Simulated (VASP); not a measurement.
# SnSe (Pnma) in VASP: notebook, part 2 of 2

VASP 6.6.1.

### 3 Single point, r2SCAN

This run uses another cell than the first one, of 29.98 Å³/atom.

File POSCAR:

```
SnSe
1.0
   11.9011111400      0.0000000000      0.0000000000
    0.0000000000      4.2048741200      0.0000000000
    0.0000000000      0.0000000000      4.7919793700
Sn Se
4 4
Direct
    0.1238021517      0.2500000000      0.1295625678
    0.3761978483      0.7500000000      0.6295625678
    0.6238021517      0.2500000000      0.3704374322
    0.8761978483      0.7500000000      0.8704374322
    0.3500821785      0.2500000000      0.0059420820
    0.1499178215      0.7500000000      0.5059420820
    0.8500821785      0.2500000000      0.4940579180
    0.6499178215      0.7500000000      0.9940579180
```

File INCAR.step1:

```
SYSTEM = SnSe
PREC     = Accurate       ! precision mode
ENCUT    = 520            ! plane-wave cutoff, eV
ISMEAR   = -1             ! smearing method
SIGMA    = 0.02           ! smearing width, eV
LREAL    = .False.        ! projectors in reciprocal space
LASPH    = .True.         ! aspherical terms in the spheres
NELM     = 80             ! most SCF steps
NBANDS   = 50             ! bands
GGA      = PE             ! functional
ALGO     = Normal         ! electronic algorithm
EDIFF    = 1E-4           ! SCF threshold, eV
LWAVE    = .True.         ! write WAVECAR
LCHARG   = .False.        ! write CHGCAR
```

File INCAR.step2:

```
SYSTEM = SnSe
PREC     = Accurate       ! precision mode
ENCUT    = 520            ! plane-wave cutoff, eV
EDIFF    = 1E-6           ! SCF threshold, eV
ISMEAR   = -1             ! smearing method
SIGMA    = 0.02           ! smearing width, eV
LREAL    = .False.        ! projectors in reciprocal space
LASPH    = .True.         ! aspherical terms in the spheres
NELM     = 80             ! most SCF steps
ALGO     = Normal         ! electronic algorithm
ISIF     = 2              ! what is computed and relaxed
LWAVE    = .False.        ! write WAVECAR
LCHARG   = .True.         ! write CHGCAR
METAGGA  = R2SCAN         ! meta-GGA
LMIXTAU  = .True.       
LELF     = .True.         ! ELF
LVHAR    = .True.       
NBANDS   = 50             ! bands
ISTART   = 1
```

File KPOINTS:

```
regular mesh
0
Gamma
  4 8 6
  0 0 0
```

Potentials or basis: VASP PAW PBE potentials, release 64 (Sn_d, Se).

On the command line:

```console
> cat potpaw_PBE.64/Sn_d/POTCAR potpaw_PBE.64/Se/POTCAR > POTCAR
> cp INCAR.step1 INCAR
> mpirun -np 1 vasp_std > vasp.out
> cp INCAR.step2 INCAR
> mpirun -np 1 vasp_std > vasp.out
```

OUTCAR:

```text
SYSTEM = SnSe
   PREC = Accurate
   ENCUT = 520
   EDIFF = 1E-6
   ISMEAR = -1
   LREAL = .False.
   LASPH = .True.
   NELM = 80
   ISIF = 2
   METAGGA = R2SCAN
   ISTART = 1

 ion  position               nearest neighbor table
   1  0.124  0.250  0.130-   5 2.76   6 2.79   6 2.79
   2  0.376  0.750  0.630-   6 2.76   5 2.79   5 2.79
   3  0.624  0.250  0.370-   7 2.76   8 2.79   8 2.79
   4  0.876  0.750  0.870-   8 2.76   7 2.79   7 2.79
   5  0.350  0.250  0.006-   1 2.76   2 2.79   2 2.79
   6  0.150  0.750  0.506-   2 2.76   1 2.79   1 2.79
   7  0.850  0.250  0.494-   3 2.76   4 2.79   4 2.79
   8  0.650  0.750  0.994-   4 2.76   3 2.79   3 2.79

  LATTYP: Found a simple orthorhombic cell.
 ALAT       =     4.2048741200
 B/A-ratio  =     1.1396249289
 C/A-ratio  =     2.8303132984

  Lattice vectors:

 A1 = (   0.0000000000,   4.2048741200,   0.0000000000)
 A2 = (   0.0000000000,   0.0000000000,   4.7919793700)
 A3 = (  11.9011111400,   0.0000000000,   0.0000000000)

Analysis of symmetry for initial positions (statically):
=====================================================================
 Subroutine PRICEL returns:
 Original cell was already a primitive cell.

 Routine SETGRP: Setting up the symmetry group for a
 simple orthorhombic supercell.

 Subroutine GETGRP returns: Found  8 space group operations
 (whereof  2 operations were pure point group operations)
 out of a pool of  8 trial point group operations.

The static configuration has the point symmetry S_2 .
 The point group associated with its full space group is D_2h.

Analysis of symmetry for dynamics (positions and initial velocities):
=====================================================================
 Subroutine PRICEL returns:
 Original cell was already a primitive cell.

 Routine SETGRP: Setting up the symmetry group for a
[... 141 lines left out ...]
  Fermi-wavevector in a.u.,A,eV,Ry     =   1.135411  2.145615 17.540054  1.289158
  Thomas-Fermi vector in A             =   2.272115
   LORBIT       =      0    0 simple, 1 ext, 2 COOP (PROOUT), +10 PAW based schemes
   METAGGA = R2SCAN    functional components
   LHFCALC =     F    Hartree Fock is set to
   AEXX    =    0.0000 exact exchange contribution
   IVDW    =     0    specifies the selected vdW correction
   LEPSILON=     F    determine dielectric tensor
   LRPA    =     F    only Hartree local field effects (RPA)
 non-spin polarized calculation
  energy-cutoff  :      520.00
  volume of cell :      239.80
 maximum number of plane-waves:      6494
 NGX is ok and might be reduce to    90

 number of electron      79.9999983 magnetization

 Free energy of the ion-electron system (eV)
  ---------------------------------------------------
  ext. energy  EPLUGINS =         0.00000000
  ---------------------------------------------------
  free energy    TOTEN  =      -159.79118435 eV

  energy without entropy =     -159.79118435  energy(sigma->0) =     -159.79118435

 E-fermi :   4.2930     XC(G=0):  -9.6330

 val. band max:        3.9034359483   @ k =   0.0000   0.0000   0.3333
 cond. band min:       5.1809403943   @ k =   0.0000   0.3750   0.0000
 fundamental gap:      1.2775044460
 Fermi energy:         4.2929701126

 k-point     1 :       0.0000    0.0000    0.0000
  band No.  band energies     occupation
      1     -17.8341      2.00000
      2     -17.8274      2.00000
      3     -17.8200      2.00000
      4     -17.8181      2.00000
      5     -17.8178      2.00000
      6     -17.8158      2.00000
[... 1261 lines left out ...]
     49       8.5593      0.00000
     50       8.5593      0.00000

 [... further k-points ...]

------------------------ aborting loop because EDIFF is reached ----------------------------------------

  FORCE on cell =-STRESS in cart. coord.  units (eV):
  Direction    XX          YY          ZZ          XY          YZ          ZX
  --------------------------------------------------------------------------------------
  -------------------------------------------------------------------------------------
  Total       -1.3158682     -2.6166084     -1.5591863      0.0000000      0.0000000      0.0000000
  in kB       -8.7915922    -17.4821108    -10.4172512      0.0000000      0.0000000      0.0000000
  external PRESSURE =     -12.2303181 kB  Pullay stress =       0.0000000 kB

 VOLUME and BASIS-vectors are now :
 -----------------------------------------------------------------------------
  energy-cutoff  :      520.00
  volume of cell :      239.80
      direct lattice vectors                 reciprocal lattice vectors
    11.901111140  0.000000000  0.000000000     0.084025768  0.000000000  0.000000000
     0.000000000  4.204874120  0.000000000     0.000000000  0.237819248  0.000000000
     0.000000000  0.000000000  4.791979370     0.000000000  0.000000000  0.208682034

 POSITION                                       TOTAL-FORCE (eV/Angst)
 -----------------------------------------------------------------------------------
      1.47338      1.05122      0.62086        -0.010552      0.000000     -0.018275
      4.47717      3.15366      3.01685         0.010552      0.000000     -0.018275
      7.42394      1.05122      1.77513        -0.010552      0.000000      0.018275
     10.42773      3.15366      4.17112         0.010552     -0.000000      0.018275
      4.16637      1.05122      0.02847         0.002723     -0.000000      0.017743
      1.78419      3.15366      2.42446        -0.002723      0.000000      0.017743
     10.11692      1.05122      2.36752         0.002723     -0.000000     -0.017743
      7.73474      3.15366      4.76351        -0.002723     -0.000000     -0.017743
 -----------------------------------------------------------------------------------
    total drift:                                0.000000      0.000000      0.000000

  FREE ENERGIE OF THE ION-ELECTRON SYSTEM (eV)
  ---------------------------------------------------
  free  energy   TOTEN  =      -159.7911843475 eV

  energy  without entropy=     -159.7911843475  energy(sigma->0) =     -159.79118435
```

It took 69 min on 1 thread of Oxide Virtual Turin-like, shared host; peak memory 0.68 GiB.

What came out:

```
Free energy            : -159.7912 eV
Pressure               : -1.2 GPa
Largest force          : 0.021 eV/Å
Band gap on the k mesh : 1.28 eV (least direct gap 1.48 eV)
```

Forces in eV/Å, atoms in the order of the input:
```
Sn  -0.011  0.000 -0.018
Sn   0.011  0.000 -0.018
Sn  -0.011  0.000  0.018
Sn   0.011  0.000  0.018
Se   0.003  0.000  0.018
Se  -0.003  0.000  0.018
Se   0.003  0.000 -0.018
Se  -0.003  0.000 -0.018
```

Stress tensor (GPa, compression positive):
```
-0.88  0.00  0.00
 0.00 -1.75  0.00
 0.00  0.00 -1.04
```

Caveat: the PAW data sets were made with another functional, which shifts forces and pressure a little; spin-orbit coupling is left out, which moves the levels of the heavy elements.

### 4 Single point, r2SCAN

This run uses another cell than the first one, of 29.41 Å³/atom.

File POSCAR:

```
SnSe
1.0
   11.8257844700      0.0000000000      0.0000000000
    0.0000000000      4.1782600600      0.0000000000
    0.0000000000      0.0000000000      4.7616501200
Sn Se
4 4
Direct
    0.1226081410      0.2500000000      0.1282164810
    0.3773918590      0.7500000000      0.6282164810
    0.6226081410      0.2500000000      0.3717835190
    0.8773918590      0.7500000000      0.8717835190
    0.3508383188      0.2500000000      0.0082508814
    0.1491616812      0.7500000000      0.5082508814
    0.8508383188      0.2500000000      0.4917491186
    0.6491616812      0.7500000000      0.9917491186
```

File INCAR.step1:

```
ALGO = Normal
EDIFF = 1E-5
ENCUT = 550
GGA = PE
GGA_COMPAT = F
ISMEAR = -1
KPAR = 4
LASPH = T
LCHARG = F
LREAL = F
LWAVE = T
NBANDS = 50
NELM = 120
PREC = Accurate
SIGMA = 0.02
```

File INCAR.step2:

```
ALGO = Normal
EDIFF = 1E-6
ENCUT = 550
GGA_COMPAT = F
ISIF = 2
ISMEAR = -1
ISTART = 1
KPAR = 4
LASPH = T
LCHARG = F
LMIXTAU = T
LREAL = F
LWAVE = F
METAGGA = R2SCAN
NBANDS = 50
NELM = 120
PREC = Accurate
SIGMA = 0.02
```

File KPOINTS:

```
k-points
0
Gamma
  4 8 6
```

On the command line:

```console
> cat potpaw_PBE.64/Sn_d/POTCAR potpaw_PBE.64/Se/POTCAR > POTCAR
> cp INCAR.step1 INCAR
> mpirun -np 4 vasp_std > vasp.out
> cp INCAR.step2 INCAR
> mpirun -np 4 vasp_std > vasp.out
```

Wall time 20 min (4 MPI ranks of Oxide Virtual Turin-like, shared host); peak memory 0.75 GiB.

It converged, with:

```
Free energy            : -159.8231 eV
Pressure               : -0.9 GPa
Largest force          : 0.021 eV/Å
Band gap on the k mesh : 1.20 eV (least direct gap 1.46 eV)
```

Forces in eV/Å, atoms in the order of the input:
```
Sn  -0.014  0.000 -0.016
Sn   0.014  0.000 -0.016
Sn  -0.014  0.000  0.016
Sn   0.014  0.000  0.016
Se   0.004  0.000  0.016
Se  -0.004  0.000  0.016
Se   0.004  0.000 -0.016
Se  -0.004  0.000 -0.016
```

Stress tensor (GPa, compression positive):
```
-0.62  0.00  0.00
 0.00 -1.23  0.00
 0.00  0.00 -0.74
```

Levels at points of the mesh, in eV from the valence-band top:
```tsv
k point	band 38	band 39	band 40	band 41	band 42	band 43
(0.00, 0.00, 0.00)	-0.77	-0.60	-0.17	1.42	2.92	3.03
(0.50, 0.00, 0.00)	-1.67	-0.35	-0.35	2.73	2.73	2.83
(0.00, 0.50, 0.00)	-1.03	-0.85	-0.85	1.60	1.60	1.72
(0.50, 0.50, 0.00)	-1.08	-1.08	-1.08	1.89	1.89	1.89
(0.00, 0.00, 0.50)	-0.73	-0.12	-0.12	1.67	1.67	2.17
(0.50, 0.00, 0.50)	-0.52	-0.15	-0.15	1.70	1.70	2.17
(0.00, 0.50, 0.50)	-1.85	-1.09	-1.09	3.08	3.08	3.29
(0.50, 0.50, 0.50)	-1.24	-1.24	-1.24	2.98	2.98	2.98
```

Caveat: the PAW data sets were made with another functional, which shifts forces and pressure a little; spin-orbit coupling is left out, which moves the levels of the heavy elements.

### 5 Overview

| cell | k mesh | cutoff (eV) | gap on the mesh (eV) | pressure (GPa) | largest force (eV/Å) |
| --- | --- | --- | --- | --- | --- |
| a = 11.672, b = 4.124, c = 4.700 Å, 8 atoms, atomic positions A | 4 × 6 × 6 | 550 | 1.02 | 0.0 | 0.02 |
| a = 11.901, b = 4.205, c = 4.792 Å, 8 atoms, atomic positions B | 4 × 8 × 6 | 520 | 1.28 | -1.2 | 0.02 |
| a = 11.826, b = 4.178, c = 4.762 Å, 8 atoms, atomic positions C | 4 × 8 × 6 | 550 | 1.20 | -0.9 | 0.02 |

Alike in all rows: task single point; level r2SCAN; potentials or basis VASP PAW PBE potentials, release 64 (Sn_d, Se); no spin polarisation; smearing fermi-dirac 0.02 eV.

Caveats: the PAW data sets were made with another functional, which shifts forces and pressure a little; spin-orbit coupling is left out, which moves the levels of the heavy elements.

Absolute energies hang on the potentials; compare differences alone.

### 6 Comparison with measurements

Step 2. A measured gap of SnSe is 0.89 eV (indirect; 300 K; “Linear dichroism of the optical properties of SnS and SnSe van der Waals crystals”, 2024, arxiv:2409.17412); the calculated 1.02 eV misses it by +0.13 eV. 2 values of this kind are on record (0.89 to 0.99 eV); this one was drawn at random. Spin-orbit coupling on Se, Sn is left out. The value is that of r2SCAN on a finite k mesh, which can miss the band edges, without temperature or zero-point motion.

Step 4. A measured gap of SnSe is 0.99 eV (indirect; 20 K; “Linear dichroism of the optical properties of SnS and SnSe van der Waals crystals”, 2024, arxiv:2409.17412); the calculated 1.20 eV misses it by +0.21 eV. 2 values of this kind are on record (0.89 to 0.99 eV); this one was drawn at random. Spin-orbit coupling on Se, Sn is left out. The value is that of r2SCAN on a finite k mesh, which can miss the band edges, without temperature or zero-point motion.
